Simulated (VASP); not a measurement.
A run of VASP 6.6.1 is set up as follows.

Contents of INCAR:

```
SYSTEM = HfS2
  PREC = Accurate
  ENCUT = 400
  EDIFF = 1E-6
  ISMEAR = 0
  SIGMA = 0.02
  LREAL = .False.
  LASPH = .True.
  NELM = 120
  ALGO = Normal
  ISIF = 2
  LWAVE = .False.
  LCHARG = .False.
  LDIPOL = .True.
  IDIPOL = 3
  DIPOL = 0.5 0.5 0.500
  GGA = PE
  IVDW = 12
  NBANDS = 18
  GGA_COMPAT = .False.
  NELMDL = -8
```

Contents of KPOINTS:

```
Automatic mesh
0
Gamma
  9 9 1
  0 0 0
```

POSCAR

```
HfS2
1.0
    3.4740000000      0.0000000000      0.0000000000
   -1.7370000000      3.0085722528      0.0000000000
    0.0000000000      0.0000000000     31.8247012176
S Hf
2 1
Direct
    0.6666666667      0.3333333333      0.4506986730
    0.3333333333      0.6666666667      0.5493013270
    0.0000000000      0.0000000000      0.5000000000
```

Potentials or basis: VASP PAW PBE potentials, release 64 (S, Hf_pv).

Launch:

```console
$ cat potpaw_PBE.64/S/POTCAR potpaw_PBE.64/Hf_pv/POTCAR > POTCAR
$ mpirun -np 1 vasp_std > vasp.out
```

Question: What does it give for the largest force?

Answer: 0.744 eV/Å.

Question: What does it give for the dispersion energy per atom?

Answer: -0.244 eV.

Question: What does it give for the band gap on the k mesh?

Answer: 0.53 eV (least direct gap 1.57 eV).

Forces on the atoms (eV/Å):
```
S    0.000  0.000  0.744
S    0.000  0.000 -0.744
Hf   0.000  0.000  0.000
```

Caveat: semilocal functionals underestimate gaps, and a narrow one can read as zero; spin-orbit coupling is left out, which moves the levels of the heavy elements.

The PBE+D3(BJ) single point behind this (3 atoms in its input) took 76 s of wall time on one MPI rank of Intel Xeon 8481C. The host was shared with other jobs, which can slow a run.
